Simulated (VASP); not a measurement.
Here is a VASP 6.6.1 calculation.

The input INCAR:

```
PREC = Accurate
ENCUT = 500
EDIFF = 1E-6
ISMEAR = 0
SIGMA = 0.01
LREAL = F
LASPH = T
NELM = 120
ALGO = Normal
ISIF = 2
LWAVE = F
LCHARG = F
GGA = PS
NBANDS = 16
GGA_COMPAT = F
```

File KPOINTS:

```
regular mesh
0
Gamma
  4 4 4
```

POSCAR

```
GaP
1.0
   -0.0138831599      2.7059157673      2.7309993037
    2.7059157673     -0.0138831599      2.7309993037
    2.6920326074      2.6920326074      0.0000000000
Ga P
1 1
Direct
   -0.0007484477     -0.0007484477      0.0007484477
    0.2507484477      0.2507484477      0.2492515523
```

Potentials or basis: VASP PAW PBE potentials, release 64 (Ga_d, P).

Launch:

```console
$ cat potpaw_PBE.64/Ga_d/POTCAR potpaw_PBE.64/P/POTCAR > POTCAR
$ mpirun -np 1 vasp_std > vasp.out
```

Task: Estimate the largest force.

Result: 0.007 eV/Å.

Task: Predict the band gap on the k mesh.

Result: 1.38 eV, indirect (least direct gap 1.77 eV).

Forces in eV/Å, atoms in the order of the input:
```
Ga   0.000  0.000  0.007
P    0.000  0.000 -0.007
```

Caveat: the k points lie up to 0.50 Å⁻¹ apart; the PAW data sets were made with another functional, which shifts forces and pressure a little. A k mesh can miss the band edges.

Run time: the PBEsol single point behind this (2 atoms in its input) needed 7.3 s of wall time on one MPI rank of AMD EPYC 9R45 (Zen 5). The host was shared with other jobs, which can slow a run.
